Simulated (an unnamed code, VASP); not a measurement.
# Tc: VASP beside the unnamed code

```xyz
2
Lattice="2.7557 0.0000 0.0000 -1.3778 2.3865 0.0000 0.0000 0.0000 4.3990" Properties=species:S:1:pos:R:3 pbc="T T T"
Tc    0.0000    1.5910    1.0998
Tc    1.3778    0.7955    3.2993
```

Alike in both runs: functional PBE; k mesh 18 × 18 × 10; occupations fermi-dirac, width 0.15 eV; no spin polarisation.

The unnamed code relaxed the structure, and its values are those at the end. VASP's run is a single point on that final structure, the one shown.

|  | VASP | unnamed code |
| --- | --- | --- |
| version | VASP 6.6.1 | unnamed code |
| potentials or method | VASP PAW PBE potentials, release 64 (Tc_pv) | scalar-relativistic, plane waves, PAW |
| plane-wave cutoff (eV) | 520 | 600 |
| valence electrons in the cell | 26 | 30 |

The unnamed code gave:

```
gap on the k mesh at the Fermi level (eV) : none
pressure (GPa)                            : 0.0
```

Task: What did VASP give for the same quantities?

Result: gap on the k mesh at the Fermi level (eV): none; pressure (GPa): -0.6.

A gap of «none» marks a metal or a gap that the smearing closes. VASP's potentials hold 26 valence electrons a cell and the unnamed code's 30, so a difference there can come from the potentials and not from the codes.

Run times:

|  | VASP | unnamed code |
| --- | --- | --- |
| wall time | not given | 22 s |
| run on | 1 core | 2 threads |
| processor | Intel Xeon 6975P-C (Granite Rapids) | AMD EPYC 7R43 (Zen 3) |
| launch command | `mpirun -np 1 vasp_std > vasp.out` | `dft run input.yaml --threads 2 --pin off --max-ram 5120MiB --backend cpu --events-out ev --progress --plain --runs-dir out` |

Each run was timed once on a host shared with other jobs, which can slow it. The unnamed code's time covers its whole relaxation, of 6 steps. The unnamed code was a development build.
